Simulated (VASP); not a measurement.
# Fe (Im-3m) in VASP: further runs

The runs below take Fe through single point, with PBE.

Program: VASP 6.6.1. These are calculated values, not measurements. Logs are shortened: lines on timing, memory, paths and dates and some standing lists are left out, and cuts for length are marked.

### 1 The cell of the first run

It takes space group Im-3m (No. 229, cubic). Conventional cell: a = 2.778 Å, b = 2.778 Å, c = 2.778 Å, α = 90.00°, β = 90.00°, γ = 90.00°. Fe (site symmetry m-3m) has 14 Fe at 2.41 to 2.78 Å within 3.2 Å.

### 2 Single point, PBE

Contents of INCAR:

```
SYSTEM = Fe
ALGO = Normal
EDIFF = 1E-7
ENCUT = 520
GGA = PE
ISIF = 2
ISMEAR = -1
LASPH = .TRUE.
LCHARG = .FALSE.
LREAL = .FALSE.
LWAVE = .FALSE.
NBANDS = 10
NELM = 80
PREC = Accurate
SIGMA = 0.06122561905347299
```

Contents of KPOINTS:

```
k-points
0
G
  28 28 28
  0 0 0
```

Contents of POSCAR:

```
Fe
1.0
   -1.3888810567      1.3888810567      1.3888810567
    1.3888810567     -1.3888810567      1.3888810567
    1.3888810567      1.3888810567     -1.3888810567
Fe
1
Direct
    0.0000000000      0.0000000000      0.0000000000
```

Potentials or basis: VASP PAW PBE potentials, release 64 (Fe).

Run with:

```
$ cat potpaw_PBE.64/Fe/POTCAR > POTCAR
$ mpirun -np 1 vasp_std > vasp.out
```

OUTCAR:

```text
SYSTEM = Fe
   EDIFF = 1E-7
   ENCUT = 520
   GGA = PE
   ISIF = 2
   ISMEAR = -1
   LASPH = .TRUE.
   LREAL = .FALSE.
   NELM = 80
   PREC = Accurate

 ion  position               nearest neighbor table
   1  0.000  0.000  0.000-

  LATTYP: Found a body centered cubic cell.
 ALAT       =     2.7777621134

  Lattice vectors:

 A1 = (  -1.3888810567,   1.3888810567,   1.3888810567)
 A2 = (   1.3888810567,  -1.3888810567,   1.3888810567)
 A3 = (   1.3888810567,   1.3888810567,  -1.3888810567)

Analysis of symmetry for initial positions (statically):
=====================================================================
 Subroutine PRICEL returns:
 Original cell was already a primitive cell.

 Routine SETGRP: Setting up the symmetry group for a
 body centered cubic supercell.

 Subroutine GETGRP returns: Found 48 space group operations
 (whereof 48 operations were pure point group operations)
 out of a pool of 48 trial point group operations.

The static configuration has the point symmetry O_h .

Analysis of symmetry for dynamics (positions and initial velocities):
=====================================================================
 Subroutine PRICEL returns:
 Original cell was already a primitive cell.

 Routine SETGRP: Setting up the symmetry group for a
 body centered cubic supercell.

 Subroutine GETGRP returns: Found 48 space group operations
 (whereof 48 operations were pure point group operations)
 out of a pool of 48 trial point group operations.

The dynamic configuration has the point symmetry O_h .

 Subroutine INISYM returns: Found 48 space group operations
 (whereof 48 operations are pure point group operations),
 and found     1 'primitive' translations

----------------------------------------------------------------------------------------

                                     Primitive cell

  volume of cell :      10.7166

  direct lattice vectors                    reciprocal lattice vectors
    -1.388881057  1.388881057  1.388881057     0.000000000  0.360002030  0.360002030
     1.388881057 -1.388881057  1.388881057     0.360002030  0.000000000  0.360002030
     1.388881057  1.388881057 -1.388881057     0.360002030  0.360002030  0.000000000

  length of vectors
     2.405612556  2.405612556  2.405612556     0.509119753  0.509119753  0.509119753

  position of ions in fractional coordinates (direct lattice)
     0.000000000  0.000000000  0.000000000

  ion indices of the primitive-cell ions
   primitive index   ion index
                 1           1

----------------------------------------------------------------------------------------

 KPOINTS: k-points

Automatic generation of k-mesh.
 Grid dimensions read from file:
 generate k-points for:   28   28   28

 Generating k-lattice:

  Cartesian coordinates                     Fractional coordinates (reciprocal lattice)
     0.000000000  0.012857215  0.012857215     0.035714286  0.000000000  0.000000000
     0.012857215  0.000000000  0.012857215     0.000000000  0.035714286  0.000000000
     0.012857215  0.012857215  0.000000000     0.000000000  0.000000000  0.035714286

  Length of vectors
     0.018182848  0.018182848  0.018182848

  Shift w.r.t. Gamma in fractional coordinates (k-lattice)
     0.000000000  0.000000000  0.000000000

 Subroutine IBZKPT returns following result:
 ===========================================

 Found    624 irreducible k-points:

 Following reciprocal coordinates:
            Coordinates               Weight
  0.000000  0.000000  0.000000      1.000000
  0.035714  0.000000  0.000000     12.000000
  0.071429  0.000000  0.000000     12.000000
  0.107143  0.000000  0.000000     12.000000
  0.142857  0.000000  0.000000     12.000000
  0.178571  0.000000  0.000000     12.000000
[... 16 lines left out ...]
  0.285714  0.035714  0.000000     48.000000
  0.321429  0.035714 -0.000000     48.000000
 [... further k-points ...]
   k-points           NKPTS =    624   k-points in BZ     NKDIM =    624   number of bands    NBANDS=     10
   number of dos      NEDOS =    301   number of ions     NIONS =      1
   total plane-waves  NPLWV =   5832
   dimension x,y,z NGX =    18 NGY =   18 NGZ =   18
   dimension x,y,z NGXF=    36 NGYF=   36 NGZF=   36
   ions per type =               1
   NGX,Y,Z   is equivalent  to a cutoff of  12.44, 12.44, 12.44 a.u.
   NGXF,Y,Z  is equivalent  to a cutoff of  24.88, 24.88, 24.88 a.u.
 SYSTEM =  Fe
   PREC   = accura    normal or accurate (medium, high low for compatibility)
   ISTART =      0    job   : 0-new  1-cont  2-samecut
   ICHARG =      2    charge: 1-file 2-atom 10-const
   ISPIN  =      1    spin polarized calculation?
   LNONCOLLINEAR =      F non collinear calculations
   LSORBIT =      F    spin-orbit coupling
   LASPH  =      T    aspherical Exc in radial PAW
   ENCUT  =  520.0 eV  38.22 Ry    6.18 a.u.   4.47  4.47  4.47*2*pi/ulx,y,z
   NELM   =     80;   NELMIN=  2; NELMDL= -5     # of ELM steps
   EDIFF  = 0.1E-06   stopping-criterion for ELM
   LREAL  =      F    real-space projection
   EDIFFG = 0.1E-05   stopping-criterion for IOM
   NSW    =      0    number of steps for IOM
   IBRION =     -1    ionic relax: 0-MD 1-quasi-New 2-CG
   NFREE  =      0    steps in history (QN), initial steepest desc. (CG)
   ISIF   =      2    stress and relaxation
   ISYM   =      2    0-nonsym 1-usesym 2-fastsym
   POTIM  = 0.5000    time-step for ionic-motion
   TEBEG  =    0.0;   TEEND  =   0.0 temperature during run
   PSTRESS=    0.0 pullay stress
   NELECT =       8.0000    total number of electrons
   NUPDOWN=      -1.0000    fix difference up-down
   EMIN   =  10.00;   EMAX   =-10.00  energy-range for DOS
   EFERMI =   0.00;   METHOD = LEGACY
   ISMEAR =    -1;   SIGMA  =   0.06  broadening in eV -4-tet -1-fermi 0-gaus
   EFERMI_NEDOS =   21; number of points for ismear=-14 and -15
   IALGO  =     38    algorithm
   IMIX   =      4    mixing-type and parameters
     AMIX     =   0.40;   BMIX     =  1.00
     AMIX_MAG =   1.60;   BMIX_MAG =  1.00
  volume/ion in A,a.u.               =      10.72        72.32
  Fermi-wavevector in a.u.,A,eV,Ry     =   1.485091  2.806415 30.007591  2.205496
  Thomas-Fermi vector in A             =   2.598546
   LORBIT       =      0    0 simple, 1 ext, 2 COOP (PROOUT), +10 PAW based schemes
   GGA     = PE    functional components
   LHFCALC =     F    Hartree Fock is set to
   AEXX    =    0.0000 exact exchange contribution
   IVDW    =     0    specifies the selected vdW correction
   LEPSILON=     F    determine dielectric tensor
   LRPA    =     F    only Hartree local field effects (RPA)
 non-spin polarized calculation
  energy-cutoff  :      520.00
  volume of cell :       10.72
 maximum number of plane-waves:       321
 NGX is ok and might be reduce to    18
   NGX =  9   NGY =  9   NGZ =  9

 number of electron       8.0000000 magnetization

 Free energy of the ion-electron system (eV)
  ---------------------------------------------------
  ext. energy  EPLUGINS =         0.00000000
  ---------------------------------------------------
  free energy    TOTEN  =        -7.78028174 eV

  energy without entropy =       -7.73815153  energy(sigma->0) =       -7.75921663

 E-fermi :   6.4956     XC(G=0): -13.4946

 val. band max:        6.4927615110   @ k =   0.1429   0.0357   0.0000
 cond. band min:       6.4974275953   @ k =  -0.3929   0.4643   0.2857
 fundamental gap:      0.0046660843
 Fermi energy:         6.4956225822

 k-point     1 :       0.0000    0.0000    0.0000
  band No.  band energies     occupation
      1      -2.2689      2.00000
      2       4.7596      2.00000
      3       4.7596      2.00000
      4       4.7596      2.00000
      5       6.4504      1.35317
      6       6.4504      1.35316
      7      31.9402      0.00000
      8      31.9402      0.00000
      9      31.9402      0.00000
     10      37.5729      0.00000

 k-point     2 :       0.0357    0.0000    0.0000
  band No.  band energies     occupation
      1      -2.2132      2.00000
      2       4.7424      2.00000
      3       4.7579      2.00000
      4       4.7916      2.00000
      5       6.4319      1.47809
      6       6.4518      1.34361
      7      31.5997      0.00000
      8      31.8766      0.00000
      9      31.9175      0.00000
     10      37.3493      0.00000

 k-point     3 :       0.0714    0.0000    0.0000
  band No.  band energies     occupation
      1      -2.0474      2.00000
      2       4.6920      2.00000
      3       4.7509      2.00000
      4       4.8867      2.00000
      5       6.3809      1.73370
      6       6.4559      1.31326
      7      30.7073      0.00000
      8      31.6611      0.00000
      9      31.8537      0.00000
     10      36.9498      0.00000

 k-point     4 :       0.1071    0.0000    0.0000
  band No.  band energies     occupation
      1      -1.7759      2.00000
      2       4.6116      2.00000
      3       4.7332      2.00000
      4       5.0420      2.00000
      5       6.3109      1.90670
      6       6.4634      1.25738
      7      29.4686      0.00000
      8      31.2495      0.00000
      9      31.7601      0.00000
     10      36.7191      0.00000
[... 222 lines left out ...]
 k-point    22 :       0.2500    0.0357    0.0000
  band No.  band energies     occupation
      1       0.4310      2.00000
      2       4.0360      2.00000
      3       4.5196      2.00000
      4       6.1852      1.98751
      5       6.3516      1.82627
      6       6.5679      0.47017
      7      22.3476      0.00000
      8      27.6605      0.00000
      9      30.8479      0.00000
     10      31.9029      0.00000

 k-point    23 :       0.2857    0.0357    0.0000
  band No.  band energies     occupation
      1       0.9349      2.00000
      2       3.9020      2.00000
      3       4.6154      2.00000
      4       6.2383      1.97051
      5       6.5966      0.32260
      6       6.7015      0.06695
      7      20.7292      0.00000
      8      26.9960      0.00000
      9      30.0868      0.00000
     10      31.6458      0.00000

 k-point    24 :       0.3214    0.0357   -0.0000
  band No.  band energies     occupation
      1       1.3252      2.00000
      2       3.7804      2.00000
      3       4.8738      2.00000
      4       6.3029      1.91765
      5       6.6325      0.19329
      6       7.0411      0.00027
      7      19.1796      0.00000
      8      26.4102      0.00000
      9      29.3305      0.00000
     10      31.5044      0.00000

 [... further k-points ...]

------------------------ aborting loop because EDIFF is reached ----------------------------------------

  FORCE on cell =-STRESS in cart. coord.  units (eV):
  Direction    XX          YY          ZZ          XY          YZ          ZX
  --------------------------------------------------------------------------------------
  -------------------------------------------------------------------------------------
  Total       -0.3734390     -0.3734390     -0.3734390     -0.0000000      0.0000000     -0.0000000
  in kB      -55.8309579    -55.8309579    -55.8309579     -0.0000000      0.0000000     -0.0000000
  external PRESSURE =     -55.8309579 kB  Pullay stress =       0.0000000 kB

 VOLUME and BASIS-vectors are now :
 -----------------------------------------------------------------------------
  energy-cutoff  :      520.00
  volume of cell :       10.72
      direct lattice vectors                 reciprocal lattice vectors
    -1.388881057  1.388881057  1.388881057     0.000000000  0.360002030  0.360002030
     1.388881057 -1.388881057  1.388881057     0.360002030  0.000000000  0.360002030
     1.388881057  1.388881057 -1.388881057     0.360002030  0.360002030  0.000000000

 POSITION                                       TOTAL-FORCE (eV/Angst)
 -----------------------------------------------------------------------------------
      0.00000      0.00000      0.00000        -0.000000      0.000000     -0.000000
 -----------------------------------------------------------------------------------
    total drift:                                0.000000      0.000000      0.000000

  FREE ENERGIE OF THE ION-ELECTRON SYSTEM (eV)
  ---------------------------------------------------
  free  energy   TOTEN  =        -7.7802817418 eV

  energy  without entropy=       -7.7381515266  energy(sigma->0) =       -7.75921663
```

It took 30 s on 1 thread of Intel Xeon 6975P-C (Granite Rapids), shared host; peak memory 0.18 GiB.

What came out:

```yaml
Free_energy: -7.7803 eV
Pressure: -5.6 GPa
Band_gap_on_the_k_mesh: zero (bands 4 and 5 overlap by 2.06 eV)
```

Levels at points of the mesh, in eV from the Fermi level:
| k point | band 2 | band 3 | band 4 | band 5 | band 6 | band 7 |
| --- | --- | --- | --- | --- | --- | --- |
| (0.00, 0.00, 0.00) | -1.74 | -1.74 | -1.74 | -0.05 | -0.05 | 25.44 |
| (0.50, 0.00, 0.00) | -2.99 | -0.07 | 0.19 | 0.49 | 1.31 | 8.36 |
| (0.50, 0.50, 0.50) | -4.51 | 1.00 | 1.00 | 1.00 | 10.43 | 10.43 |

Caveat: the cell stands under tension; the run has no spin polarisation. Spin polarisation is off, so any magnetic state and its effect on volume and gap are missing.

### 3 Single point, PBE

This run uses another cell than the first one, of 10.93 Å³/atom.

INCAR: that of step 2 with these lines changed.

```diff
@@ -2,3 +2,3 @@
 ALGO = Normal
-EDIFF = 1E-7
+EDIFF = 1E-6
 ENCUT = 520
```

KPOINTS is that of step 2.

Contents of POSCAR:

```
Fe
1.0
   -1.3979000176      1.3979000176      1.3979000176
    1.3979000176     -1.3979000176      1.3979000176
    1.3979000176      1.3979000176     -1.3979000176
Fe
1
Direct
    0.0000000000      0.0000000000      0.0000000000
```

Potentials or basis: VASP PAW PBE potentials, release 64 (Fe).

Run with:

```
$ cat potpaw_PBE.64/Fe/POTCAR > POTCAR
$ mpirun -np 1 vasp_std > vasp.out
```

OUTCAR:

```text
SYSTEM = Fe
   EDIFF = 1E-6
   ENCUT = 520
   GGA = PE
   ISIF = 2
   ISMEAR = -1
   LASPH = .TRUE.
   LREAL = .FALSE.
   NELM = 80
   PREC = Accurate

 ion  position               nearest neighbor table
   1  0.000  0.000  0.000-

  LATTYP: Found a body centered cubic cell.
 ALAT       =     2.7958000352

  Lattice vectors:

 A1 = (  -1.3979000176,   1.3979000176,   1.3979000176)
 A2 = (   1.3979000176,  -1.3979000176,   1.3979000176)
[... 490 lines left out ...]
     10      30.9994      0.00000

 [... further k-points ...]

------------------------ aborting loop because EDIFF is reached ----------------------------------------

  FORCE on cell =-STRESS in cart. coord.  units (eV):
  Direction    XX          YY          ZZ          XY          YZ          ZX
  --------------------------------------------------------------------------------------
  -------------------------------------------------------------------------------------
  Total       -0.6837043     -0.6837043     -0.6837043     -0.0000000      0.0000000     -0.0000000
  in kB     -100.2514303   -100.2514303   -100.2514303     -0.0000000      0.0000000     -0.0000000
  external PRESSURE =    -100.2514303 kB  Pullay stress =       0.0000000 kB

 VOLUME and BASIS-vectors are now :
 -----------------------------------------------------------------------------
  energy-cutoff  :      520.00
  volume of cell :       10.93
      direct lattice vectors                 reciprocal lattice vectors
    -1.397900018  1.397900018  1.397900018     0.000000000  0.357679372  0.357679372
     1.397900018 -1.397900018  1.397900018     0.357679372  0.000000000  0.357679372
     1.397900018  1.397900018 -1.397900018     0.357679372  0.357679372  0.000000000

 POSITION                                       TOTAL-FORCE (eV/Angst)
 -----------------------------------------------------------------------------------
      0.00000      0.00000      0.00000         0.000000      0.000000      0.000000
 -----------------------------------------------------------------------------------
    total drift:                                0.000000      0.000000      0.000000

  FREE ENERGIE OF THE ION-ELECTRON SYSTEM (eV)
  ---------------------------------------------------
  free  energy   TOTEN  =        -7.7699551150 eV

  energy  without entropy=       -7.7265273813  energy(sigma->0) =       -7.74824125
```

Run time: 28 s. Hardware: 1 thread of Intel Xeon 6975P-C (Granite Rapids), shared host; peak memory 0.18 GiB.

Results:

- Free energy: -7.7700 eV
- Pressure: -10.0 GPa
- Band gap on the k mesh: zero (bands 4 and 5 overlap by 2.00 eV)

Levels at points of the mesh, in eV from the Fermi level:
```csv
k point,band 1,band 2,band 3,band 4,band 5,band 6,band 7,band 8,band 9
"(0.00, 0.00, 0.00)",-8.65,-1.69,-1.69,-1.69,-0.04,-0.04,25.25,25.25,25.25
"(0.50, 0.00, 0.00)",-4.66,-2.91,-0.07,0.19,0.50,1.27,8.18,18.66,21.04
"(0.50, 0.50, 0.50)",-4.39,-4.39,0.97,0.97,0.97,10.28,10.28,10.28,16.38
```

Caveat: the cell stands under tension; the run has no spin polarisation.
